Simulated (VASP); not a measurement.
Write the native input for VASP 6.6.1 that does the following.

* Task: single point
* Functional: PBE
* Dispersion: D3(BJ)
* Potentials or basis: VASP PAW PBE potentials, release 64 (Ta_pv, F)
* Cutoff: 520 eV
* k mesh: 3 × 2 × 1
* Occupations: gaussian, width 0.05 eV
* Spin: no spin polarisation
* Dipole correction: yes
* Further INCAR settings: ALGO = Normal; EDIFF = 1e-06; NBANDS = 32; NELMDL = -8

The structure of TaF5 lies in POSCAR:

```
TaF5
1.0
    6.4600897835      0.0000000000      0.0000000000
    0.0000000000      6.7788694117      0.0000000000
    0.0000000000      0.0000000000     27.7367813034
Ta F
1 5
Direct
    0.4927794206      0.3196269056      0.5744530351
    0.4929012132      0.1604573072      0.6293566733
    0.7803447654      0.2911696305      0.5671784009
    0.2096550590      0.2720069689      0.5635000947
    0.4789226659      0.5574487720      0.6072676188
    0.5041637714      0.0517451900      0.5323684909
```

These files were run (other wordings do the same):

INCAR

```
SYSTEM = TaF5
PREC = Accurate ; ENCUT = 520
EDIFF = 1E-6 ; ISMEAR = 0
SIGMA = 0.05 ; LREAL = .False.
LASPH = .True. ; NELM = 120
ALGO = Normal ; ISIF = 2
LWAVE = .False. ; LCHARG = .False.
LDIPOL = .True. ; IDIPOL = 3
DIPOL = 0.5 0.5 0.579 ; GGA = PE
IVDW = 12 ; NBANDS = 32
GGA_COMPAT = .False. ; NELMDL = -8
```

KPOINTS

```
Automatic mesh
0
Gamma
  3 2 1
  0 0 0
```

Potentials or basis: VASP PAW PBE potentials, release 64 (Ta_pv, F).

The run is started by

```bash
$ cat potpaw_PBE.64/Ta_pv/POTCAR potpaw_PBE.64/F/POTCAR > POTCAR
$ mpirun -np 1 vasp_std > vasp.out
```

It gave:

```yaml
Largest_force: 5.980 eV/Å
Gap_between_the_frontier_levels: 3.67 eV
Dispersion_energy_per_atom: -0.021 eV
```

Caveat: the k points lie up to 0.46 Å⁻¹ apart; spin-orbit coupling is left out, which moves the levels of the heavy elements.

It took 5.6 min on 1 thread of Intel(R) Xeon(R) Processor (Emerald Rapids) (shared host), peak memory 0.96 GiB.
